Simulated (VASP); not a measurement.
Runs of VASP 6.6.1 on Ba. The structure is that of space group Im-3m (No. 229), or close to it. The cells are those of the table. 

```tsv
task	cell	k mesh	cutoff (eV)	gap on the mesh (eV)	pressure (GPa)
relaxation of cell and atoms	relaxed from a = 4.330 Å, angles 109.5°, 1 atom	9 × 9 × 9	600	none	0.0
single point	a = 4.477 Å, angles 109.5°, 1 atom	14 × 14 × 14	520	none	-0.3
single point	a = 4.419 Å, angles 109.5°, 1 atom	9 × 9 × 9	520	none	(a)
single point	a = 4.534 Å, angles 109.5°, 1 atom	14 × 14 × 14	520	none	-0.5
```

Alike in all rows: level BLYP; potentials or basis VASP PAW PBE potentials, release 64 (Ba_sv); no spin polarisation; smearing fermi-dirac 0.1 eV.

Question: Estimate the missing entries.

Answer: (a) 0.1.

Caveats: the PAW data sets were made with another functional, which shifts forces and pressure a little; spin-orbit coupling is left out, which moves the levels of the heavy elements.

A k mesh can miss the band edges, and the runs leave out spin-orbit coupling on Ba.

A gap of «none» marks levels without a gap at the run's occupations.

Wall time of the runs: BLYP single point (3 runs), 65 to 88 s each on one MPI rank of Intel Xeon (Emerald Rapids); BLYP cell relaxation, 2.3 min on one MPI rank of Intel Xeon Platinum 8488C (Sapphire Rapids). The times give a sense of scale, and aren't a controlled comparison. The hosts were shared with other jobs, which can slow a run.
